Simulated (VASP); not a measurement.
Input of a VASP 6.6.1 run:

The input INCAR:

```
  PREC = Accurate
  ENCUT = 500
  EDIFF = 1E-7
  ISMEAR = 0
  SIGMA = 0.02
  LREAL = False
  LASPH = True
  NELM = 120
  ALGO = Normal
  ISIF = 4
  LWAVE = False
  LCHARG = False
  GGA = PE
  IVDW = 12
  IBRION = 2
  NSW = 50
  EDIFFG = -0.01
  GGA_COMPAT = False
  NELMIN = 4
```

Contents of KPOINTS:

```
Automatic mesh
0
Gamma
  12 12 6
```

Contents of POSCAR:

```
SnSe2
1.0
    3.8007359538      0.0000000000      0.0000000000
   -1.9003679769      3.2915338890      0.0000000000
    0.0000000000      0.0000000000      5.9485707026
Sn Se
1 2
Direct
    0.0000000000      0.0000000000      0.0000000000
    0.3333333333      0.6666666667      0.2651834336
    0.6666666667      0.3333333333      0.7348165664
```

Potentials or basis: VASP PAW PBE potentials, release 64 (Sn_d, Se).

Run with:

```sh
$ cat potpaw_PBE.64/Sn_d/POTCAR potpaw_PBE.64/Se/POTCAR > POTCAR
$ mpirun -np 1 vasp_std > vasp.out
```

Estimate the band gap on the k mesh.

0.19 eV (least direct gap 0.74 eV).

What does it give for the dispersion energy per atom?

-0.376 eV.

Final structure:
```yaml
crystal:
  lattice:
    - [3.82553, 0.00000, 0.00000]
    - [-1.91276, 3.31301, 0.00000]
    - [0.00000, 0.00000, 5.87172]
  atoms:
    - { symbol: Sn, position: [0.00000, 0.00000, 0.00000] }
    - { symbol: Se, position: [0.33333, 0.66667, 0.27147] }
    - { symbol: Se, position: [0.66667, 0.33333, 0.72853] }
```

Caveat: semilocal functionals underestimate gaps, and a narrow one can read as zero; spin-orbit coupling is left out, which moves the levels of the heavy elements. A k mesh can miss the band edges.

Cost: the PBE+D3(BJ) cell relaxation behind this (3 atoms in its input) took 5.3 min (wall time) on one MPI rank of virtual AMD Turin. The host was shared with other jobs.
